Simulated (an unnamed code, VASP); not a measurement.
**Two plane-wave programs on BiSb2O2**

INCAR

```
SYSTEM = BiSb2O2
ALGO = Normal
EDIFF = 1E-6
EDIFFG = -0.04
ENCUT = 600
GGA = PE
IBRION = 2
ISIF = 3
ISMEAR = 0
LASPH = .TRUE.
LCHARG = .FALSE.
LREAL = .FALSE.
LWAVE = .FALSE.
NELM = 100
NSW = 90
PREC = Accurate
SIGMA = 0.1
```

The input KPOINTS:

```
k-points
0
G
  6 6 4
  0 0 0
```

File POSCAR:

```
BiSb2O2
1.0
    4.7482537800      0.0000000000      0.0000000000
   -2.3741268900      4.1121083900      0.0000000000
    0.0000000000      0.0000000000      6.0565042200
Sb Bi O
2 1 2
Direct
    0.3333333300      0.6666666700      0.0000000000
    0.6666666700      0.3333333300      0.0000000000
    0.0000000000      0.0000000000      0.0000000000
    0.0000000000      0.0000000000      0.2618030200
    0.0000000000      0.0000000000      0.7381969800
```

Input for the unnamed code:

```yaml
crystal:
  lattice:
    - [4.74825378, 0.0, 0.0]
    - [-2.37412689, 4.11210839, 0.0]
    - [0.0, 0.0, 6.05650422]
  atoms:
    - { symbol: Sb, position: [0.33333333, 0.66666667, 0.0] }
    - { symbol: Sb, position: [0.66666667, 0.33333333, 0.0] }
    - { symbol: Bi, position: [0.0, 0.0, 0.0] }
    - { symbol: O, position: [0.0, 0.0, 0.26180302] }
    - { symbol: O, position: [0.0, 0.0, 0.73819698] }
basis:
  ecutwfc: 420
kpoints:
  mp_grid: { grid: [6, 6, 4] }
hamiltonian:
  xc: pbe
scf:
  occupations: { method: gaussian, width: 0.1 }
  lower_state_search: "off"
output:
  forces: true
  stress: true
  eigenvalues: true
relax:
  adjacent_minimum: "off"
  f_tol: 0.04
  max_steps: 70
  cell: { stress_tol: 0.4 }
```

Alike in both runs: task relaxation of cell and atoms; functional PBE; k mesh 6 × 6 × 4; occupations gaussian, width 0.1 eV; no spin polarisation.

|  | VASP | unnamed code |
| --- | --- | --- |
| version | VASP 6.6.1 | unnamed code |
| potentials or method | VASP PAW PBE potentials, release 64 (Sb, Bi_d, O), cutoff 600 eV | scalar-relativistic, plane waves, PAW |
| valence electrons in the cell | 37 | 57 |

```tsv
	VASP	unnamed code	unnamed code less VASP
gap on the k mesh at the Fermi level, each at its own relaxed structure (eV)	none	none	-
relaxed volume (Å³/atom)	31.64	31.84	+0.205
relaxed cell length with the largest relative difference (Å)	5.589	5.605	+0.0160
```

A gap of «none» marks a metal or a gap that the smearing closes. VASP's potentials hold 37 valence electrons a cell and the unnamed code's 57, so a difference there can come from the potentials and not from the codes.

Neither program's run includes spin-orbit coupling. Noted on VASP's run: the volume moved by over 15 %.

How long it took:

|  | unnamed code | VASP |
| --- | --- | --- |
| wall time | 252 s | not given |
| run on | 1 thread | 1 core |
| processor | Intel Xeon at 2.5 GHz (Skylake/Cascade Lake) | Intel Xeon 6975P-C |
| launch command | `dft run input.yaml --threads 1 --pin off --max-ram 2560MiB --backend cpu --events-out ev --progress --plain --runs-dir out` | `mpirun -np 1 vasp_std > vasp.out` |

Each run was timed once on a shared host, so it is rough. The unnamed code's time covers its whole relaxation, of 16 steps. The unnamed code was a development build. These times show the scale of the cost.
